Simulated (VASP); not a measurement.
# Cr (Im-3m) in VASP: a series of runs

Cr is run at these levels: PBEsol; tasks: relaxation of cell and atoms, single point.

Everything below comes from runs of VASP 6.6.1. Logs are shortened: lines on timing, memory, paths and dates and some standing lists are left out, and cuts for length are marked.

## Step 1: The cell of the first run

Symmetry: Im-3m, No. 229, cubic system. Conventional cell: a = 2.815 Å, b = 2.815 Å, c = 2.815 Å, α = 90.00°, β = 90.00°, γ = 90.00°. Within 3.2 Å of Cr (site symmetry m-3m) lie 14 Cr at 2.44 to 2.82 Å.

## Step 2: Relaxation of cell and atoms, PBEsol

INCAR

```
SYSTEM = Cr
ALGO = Normal
EDIFF = 1E-7
EDIFFG = -0.005
ENCUT = 600
GGA = PS
IBRION = 2
ISIF = 3
ISMEAR = 0
LASPH = .True.
LCHARG = .False.
LREAL = .False.
LWAVE = .False.
NELM = 80
NSW = 100
PREC = Accurate
SIGMA = 0.1
```

KPOINTS

```
k-points
0
Gamma
  20 20 20
  0 0 0
```

POSCAR

```
Cr
1.0
   -1.4076736639      1.4076736639      1.4076736639
    1.4076736639     -1.4076736639      1.4076736639
    1.4076736639      1.4076736639     -1.4076736639
Cr
1
Direct
    0.0000000000      0.0000000000      0.0000000000
```

Potentials or basis: VASP PAW PBE potentials, release 64 (Cr_pv).

Command:

```console
$ cat potpaw_PBE.64/Cr_pv/POTCAR > POTCAR
$ mpirun -np 1 vasp_std > vasp.out
```

OUTCAR:

```text
SYSTEM = Cr
   EDIFF = 1E-7
   EDIFFG = -0.005
   ENCUT = 600
   GGA = PS
   IBRION = 2
   ISIF = 3
   ISMEAR = 0
   LASPH = .True.
   LREAL = .False.
   NELM = 80
   NSW = 100
   PREC = Accurate

 ion  position               nearest neighbor table
   1  0.000  0.000  0.000-

  LATTYP: Found a body centered cubic cell.
 ALAT       =     2.8153473278

  Lattice vectors:

 A1 = (  -1.4076736639,   1.4076736639,   1.4076736639)
 A2 = (   1.4076736639,  -1.4076736639,   1.4076736639)
 A3 = (   1.4076736639,   1.4076736639,  -1.4076736639)

Analysis of symmetry for initial positions (statically):
=====================================================================
 Subroutine PRICEL returns:
 Original cell was already a primitive cell.

 Routine SETGRP: Setting up the symmetry group for a
 body centered cubic supercell.

 Subroutine GETGRP returns: Found 48 space group operations
 (whereof 48 operations were pure point group operations)
 out of a pool of 48 trial point group operations.

The static configuration has the point symmetry O_h .

Analysis of symmetry for dynamics (positions and initial velocities):
=====================================================================
 Subroutine PRICEL returns:
 Original cell was already a primitive cell.

 Routine SETGRP: Setting up the symmetry group for a
 body centered cubic supercell.

 Subroutine GETGRP returns: Found 48 space group operations
 (whereof 48 operations were pure point group operations)
 out of a pool of 48 trial point group operations.

The dynamic configuration has the point symmetry O_h .

 Subroutine INISYM returns: Found 48 space group operations
 (whereof 48 operations are pure point group operations),
 and found     1 'primitive' translations

----------------------------------------------------------------------------------------

                                     Primitive cell

  volume of cell :      11.1575

  direct lattice vectors                    reciprocal lattice vectors
    -1.407673664  1.407673664  1.407673664     0.000000000  0.355195961  0.355195961
     1.407673664 -1.407673664  1.407673664     0.355195961  0.000000000  0.355195961
     1.407673664  1.407673664 -1.407673664     0.355195961  0.355195961  0.000000000

  length of vectors
     2.438162306  2.438162306  2.438162306     0.502322946  0.502322946  0.502322946

  position of ions in fractional coordinates (direct lattice)
     0.000000000  0.000000000  0.000000000

  ion indices of the primitive-cell ions
   primitive index   ion index
                 1           1

----------------------------------------------------------------------------------------

 KPOINTS: k-points

Automatic generation of k-mesh.
 Grid dimensions read from file:
 generate k-points for:   20   20   20

 Generating k-lattice:

  Cartesian coordinates                     Fractional coordinates (reciprocal lattice)
     0.000000000  0.017759798  0.017759798     0.050000000  0.000000000  0.000000000
     0.017759798  0.000000000  0.017759798     0.000000000  0.050000000  0.000000000
     0.017759798  0.017759798  0.000000000     0.000000000  0.000000000  0.050000000

  Length of vectors
     0.025116147  0.025116147  0.025116147

  Shift w.r.t. Gamma in fractional coordinates (k-lattice)
     0.000000000  0.000000000  0.000000000

 Subroutine IBZKPT returns following result:
 ===========================================

 Found    256 irreducible k-points:

 Following reciprocal coordinates:
            Coordinates               Weight
  0.000000  0.000000  0.000000      1.000000
  0.050000  0.000000  0.000000     12.000000
  0.100000  0.000000  0.000000     12.000000
  0.150000  0.000000  0.000000     12.000000
  0.200000  0.000000  0.000000     12.000000
  0.250000  0.000000  0.000000     12.000000
[... 16 lines left out ...]
  0.200000  0.100000  0.000000     48.000000
  0.250000  0.100000  0.000000     48.000000
 [... further k-points ...]
   k-points           NKPTS =    256   k-points in BZ     NKDIM =    256   number of bands    NBANDS=     10
   number of dos      NEDOS =    301   number of ions     NIONS =      1
   total plane-waves  NPLWV =   8000
   dimension x,y,z NGX =    20 NGY =   20 NGZ =   20
   dimension x,y,z NGXF=    40 NGYF=   40 NGZF=   40
   ions per type =               1
   NGX,Y,Z   is equivalent  to a cutoff of  13.64, 13.64, 13.64 a.u.
   NGXF,Y,Z  is equivalent  to a cutoff of  27.27, 27.27, 27.27 a.u.
 SYSTEM =  Cr
   PREC   = accura    normal or accurate (medium, high low for compatibility)
   ISTART =      0    job   : 0-new  1-cont  2-samecut
   ICHARG =      2    charge: 1-file 2-atom 10-const
   ISPIN  =      1    spin polarized calculation?
   LNONCOLLINEAR =      F non collinear calculations
   LSORBIT =      F    spin-orbit coupling
   LASPH  =      T    aspherical Exc in radial PAW
   ENCUT  =  600.0 eV  44.10 Ry    6.64 a.u.   4.87  4.87  4.87*2*pi/ulx,y,z
   NELM   =     80;   NELMIN=  2; NELMDL= -5     # of ELM steps
   EDIFF  = 0.1E-06   stopping-criterion for ELM
   LREAL  =      F    real-space projection
   EDIFFG = -.5E-02   stopping-criterion for IOM
   NSW    =    100    number of steps for IOM
   IBRION =      2    ionic relax: 0-MD 1-quasi-New 2-CG
   NFREE  =      1    steps in history (QN), initial steepest desc. (CG)
   ISIF   =      3    stress and relaxation
   ISYM   =      2    0-nonsym 1-usesym 2-fastsym
   POTIM  = 0.5000    time-step for ionic-motion
   TEBEG  =    0.0;   TEEND  =   0.0 temperature during run
   PSTRESS=    0.0 pullay stress
   NELECT =      12.0000    total number of electrons
   NUPDOWN=      -1.0000    fix difference up-down
   EMIN   =  10.00;   EMAX   =-10.00  energy-range for DOS
   EFERMI =   0.00;   METHOD = LEGACY
   ISMEAR =     0;   SIGMA  =   0.10  broadening in eV -4-tet -1-fermi 0-gaus
   EFERMI_NEDOS =   21; number of points for ismear=-14 and -15
   IALGO  =     38    algorithm
   IMIX   =      4    mixing-type and parameters
     AMIX     =   0.40;   BMIX     =  1.00
     AMIX_MAG =   1.60;   BMIX_MAG =  1.00
  volume/ion in A,a.u.               =      11.16        75.29
  Fermi-wavevector in a.u.,A,eV,Ry     =   1.677310  3.169656 38.278194  2.813368
  Thomas-Fermi vector in A             =   2.761598
   LORBIT       =      0    0 simple, 1 ext, 2 COOP (PROOUT), +10 PAW based schemes
   GGA     = PS    functional components
   LHFCALC =     F    Hartree Fock is set to
   AEXX    =    0.0000 exact exchange contribution
   IVDW    =     0    specifies the selected vdW correction
   LEPSILON=     F    determine dielectric tensor
   LRPA    =     F    only Hartree local field effects (RPA)
 conjugate gradient relaxation of ions
 non-spin polarized calculation
 Gauss-broadening in eV      SIGMA  =   0.10
  energy-cutoff  :      600.00
  volume of cell :       11.16
 maximum number of plane-waves:       386
   NGX =  9   NGY =  9   NGZ =  9

--------------------------------------- Ionic step        1  -------------------------------------------

 number of electron      12.0000007 magnetization

 Free energy of the ion-electron system (eV)
  ---------------------------------------------------
  ext. energy  EPLUGINS =         0.00000000
  ---------------------------------------------------
  free energy    TOTEN  =       -10.24539131 eV

  energy without entropy =      -10.24213073  energy(sigma->0) =      -10.24376102

------------------------ aborting loop because EDIFF is reached ----------------------------------------

  FORCE on cell =-STRESS in cart. coord.  units (eV):
  Direction    XX          YY          ZZ          XY          YZ          ZX
  --------------------------------------------------------------------------------------
  -------------------------------------------------------------------------------------
  Total       -0.0677491     -0.0677491     -0.0677491      0.0000000      0.0000000     -0.0000000
  in kB       -9.7285577     -9.7285577     -9.7285577      0.0000000      0.0000000     -0.0000000
  external PRESSURE =      -9.7285577 kB  Pullay stress =       0.0000000 kB
[... 55 lines left out ...]
  energy  without entropy=      -10.2418917199  energy(sigma->0) =      -10.24350129

--------------------------------------- Ionic step        3  -------------------------------------------

 number of electron      12.0000008 magnetization

 Free energy of the ion-electron system (eV)
  ---------------------------------------------------
  ext. energy  EPLUGINS =         0.00000000
  ---------------------------------------------------
  free energy    TOTEN  =       -10.24550976 eV

  energy without entropy =      -10.24226461  energy(sigma->0) =      -10.24388719

 E-fermi :  11.3937     XC(G=0): -14.0592

 val. band max:       11.3896743670   @ k =   0.1000   0.0500   0.0500
 cond. band min:      11.4122931108   @ k =   0.4500   0.1000   0.0000
 fundamental gap:      0.0226187438
 Fermi energy:        11.3937371822

 k-point     1 :       0.0000    0.0000    0.0000
  band No.  band energies     occupation
      1     -31.1509      2.00000
      2     -31.1509      2.00000
      3     -31.1509      2.00000
      4       3.3568      2.00000
      5      10.4164      2.00000
      6      10.4164      2.00000
      7      10.4164      2.00000
      8      12.5463      0.00000
      9      12.5463      0.00000
     10      18.4864      0.00000
[... 287 lines left out ...]
 k-point    24 :       0.2500    0.1000    0.0000
  band No.  band energies     occupation
      1     -31.8575      2.00000
      2     -31.3773      2.00000
      3     -31.1911      2.00000
      4       6.5966      2.00000
      5       9.3031      2.00000
      6       9.8718      2.00000
      7      12.1618      0.00000
      8      12.8531      0.00000
      9      13.2434      0.00000
     10      18.4859      0.00000

 [... further k-points ...]

------------------------ aborting loop because EDIFF is reached ----------------------------------------

  FORCE on cell =-STRESS in cart. coord.  units (eV):
  Direction    XX          YY          ZZ          XY          YZ          ZX
  --------------------------------------------------------------------------------------
  -------------------------------------------------------------------------------------
  Total        0.0003470      0.0003470      0.0003470      0.0000000      0.0000000      0.0000000
  in kB        0.0500029      0.0500029      0.0500029      0.0000000      0.0000000      0.0000000
  external PRESSURE =       0.0500029 kB  Pullay stress =       0.0000000 kB
[... 16 lines left out ...]
  FREE ENERGIE OF THE ION-ELECTRON SYSTEM (eV)
  ---------------------------------------------------
  free  energy   TOTEN  =       -10.2455097602 eV

  energy  without entropy=      -10.2422646136  energy(sigma->0) =      -10.24388719

 reached required accuracy - stopping structural energy minimisation
```

Run time: 1.7 min. Hardware: 1 thread of Intel Xeon 8259CL, shared host; peak memory 0.16 GiB.

Results:

| Quantity | Value |
| --- | --- |
| Free energy | -10.2455 eV |
| Relaxed volume | 11.12 Å³/atom |
| Relaxed cell | a = 2.435 Å, b = 2.435 Å, c = 2.435 Å, α = 109.47°, β = 109.47°, γ = 109.47° |
| Space group after relaxing (to 0.1 Å) | Im-3m (No. 229) |
| Energy gained by relaxing | 0.1 meV/atom |
| Ionic steps | 3 |
| Pressure after relaxing | 0.0 GPa |
| Band gap on the k mesh | zero (bands 6 and 7 overlap by 3.56 eV) |

The path:
| step | energy change (eV) | largest force (eV/Å) | pressure (GPa) | volume (Å³) |
| --- | --- | --- | --- | --- |
| 1 | 0.0000 | 0.0000 | -0.97 | 11.16 |
| 2 | 0.0003 | 0.0000 | 1.83 | 11.05 |
| 3 | -0.0001 | 0.0000 | 0.01 | 11.12 |

Final structure:
```
CELL_PARAMETERS angstrom
-1.40605 1.40605 1.40605
1.40605 -1.40605 1.40605
1.40605 1.40605 -1.40605
ATOMIC_POSITIONS crystal
Cr 0.00000 0.00000 0.00000
```

Caveat: the PAW data sets were made with another functional, which shifts forces and pressure a little; the run has no spin polarisation. Spin polarisation is off, so any magnetic state and its effect on volume and gap are missing.

[end of part 1 of 2]
